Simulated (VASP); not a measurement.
Wanted: the native input for a VASP 6.6.1 run.

```
Task                   : relaxation of cell and atoms
Functional             : PBE
Potentials or basis    : VASP PAW PBE potentials, release 64 (W_sv)
Cutoff                 : 600 eV
k mesh                 : 7 × 5 × 5
Occupations            : fermi-dirac, width 0.05 eV
Spin                   : no spin polarisation
Dipole correction      : no
Further INCAR settings : ALGO = Normal; EDIFF = 1e-06; IBRION = 2; EDIFFG = -0.01; NSW = 60; ISIF = 3
```

The structure of W lies in POSCAR:

```
W
1.0
    2.8096620000      0.0000000000      0.0000000000
    0.0000000000      4.8638700000      0.0000000000
    0.0000000000      0.0000000000      4.9236950000
W
4
Direct
    0.7931720000      0.9368430000      0.7500000000
    0.2068280000      0.4368430000      0.7500000000
    0.2068280000      0.0631570000      0.2500000000
    0.7931720000      0.5631570000      0.2500000000
```

One way to write it, as run:

INCAR

```
PREC     = Accurate       # precision mode
ENCUT    = 600            # plane-wave cutoff, eV
EDIFF    = 1E-6           # SCF threshold, eV
ISMEAR   = -1             # smearing method
SIGMA    = 0.05           # smearing width, eV
LREAL    = F              # projectors in reciprocal space
LASPH    = T              # aspherical terms in the spheres
NELM     = 100            # most SCF steps
ALGO     = Normal         # electronic algorithm
ISIF     = 3              # what is computed and relaxed
LWAVE    = F              # write WAVECAR
LCHARG   = F              # write CHGCAR
GGA      = PE             # functional
IBRION   = 2              # ionic algorithm
NSW      = 60             # ionic steps
EDIFFG   = -0.01          # ionic threshold
```

KPOINTS

```
regular mesh
0
Gamma
  7 5 5
```

Potentials or basis: VASP PAW PBE potentials, release 64 (W_sv).

Command:

```bash
$ cat potpaw_PBE.64/W_sv/POTCAR > POTCAR
$ mpirun -np 1 vasp_std > vasp.out
```

It gave:

| Quantity | Value |
| --- | --- |
| Relaxed volume | 16.62 Å³/atom |
| Relaxed cell | a = 2.645 Å, b = 5.235 Å, c = 4.801 Å, α = 90.00°, β = 90.00°, γ = 90.00° |
| Space group after relaxing (to 0.1 Å) | Pbcm (No. 57) |
| Energy gained by relaxing | 87.3 meV/atom |
| Ionic steps | 51 |
| Pressure after relaxing | -0.1 GPa |
| Largest force after relaxing | 0.004 eV/Å |
| Band gap on the k mesh | zero (bands 28 and 29 overlap by 0.83 eV) |

Caveat: spin-orbit coupling is left out, which moves the levels of the heavy elements.

It took 19 min on 1 thread of Intel(R) Xeon(R) Platinum 8488C (Sapphire Rapids), on a shared host, peak memory 0.24 GiB.
